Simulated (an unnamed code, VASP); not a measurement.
## One calculation of Cd4Se3S, two programs

```xyz
8
Lattice="-3.0643 3.0643 6.1253 3.0643 -3.0643 6.1253 3.0643 3.0643 -6.1253" Properties=species:S:1:pos:R:3 pbc="T T T"
Cd    1.4869    1.4869   -1.4945
Cd   -1.5774    1.5774    7.6198
Cd    1.5774    1.5774    4.6307
Cd    1.5774   -1.5774    7.6198
Se    0.0000    0.0000    6.1253
Se    3.0643    0.0000    3.0626
Se    0.0000    3.0643    3.0626
S     0.0000    0.0000    0.0000
```

Alike in both runs: functional PBE; k mesh 6 × 6 × 6; no spin polarisation.

The unnamed code relaxed the structure, and its values are those at the end. VASP's run is a single point on that final structure, the one shown.

```csv
,VASP,unnamed code
version,VASP 6.6.1,unnamed code
potentials or method,"VASP PAW PBE potentials, release 64 (Cd, Se, S)","scalar-relativistic, plane waves, PAW"
plane-wave cutoff (eV),500,420
occupations,"gaussian, width 0.01 eV",fixed
valence electrons in the cell,72,134
```

|  | VASP | unnamed code | unnamed code less VASP |
| --- | --- | --- | --- |
| gap on the k mesh at the Fermi level (eV) | 0.61 | 0.61 | +0.001 |
| least direct gap on the mesh (eV) | 0.61 | 0.61 | +0.001 |
| pressure (GPa) | 0.3 | 0.0 | -0.25 |

VASP's potentials hold 72 valence electrons a cell and the unnamed code's 134, so a difference there can come from the potentials and not from the codes.

Time and hardware:

|  | unnamed code | VASP |
| --- | --- | --- |
| wall time | 37 s | not given |
| run on | 4 threads | 1 core |
| processor | Arm Neoverse V2 | virtual AMD Turin |
| launch command | `dft run input.yaml --threads 4 --pin off --max-ram 8192MiB --backend cpu --events-out ev --progress --plain --runs-dir out` | `mpirun -np 1 vasp_std > vasp.out` |

Each time is that of a single run on a shared host, so it is rough. The unnamed code's time covers its whole relaxation, of 2 steps. The unnamed code was a development build. These times show the scale of the cost.
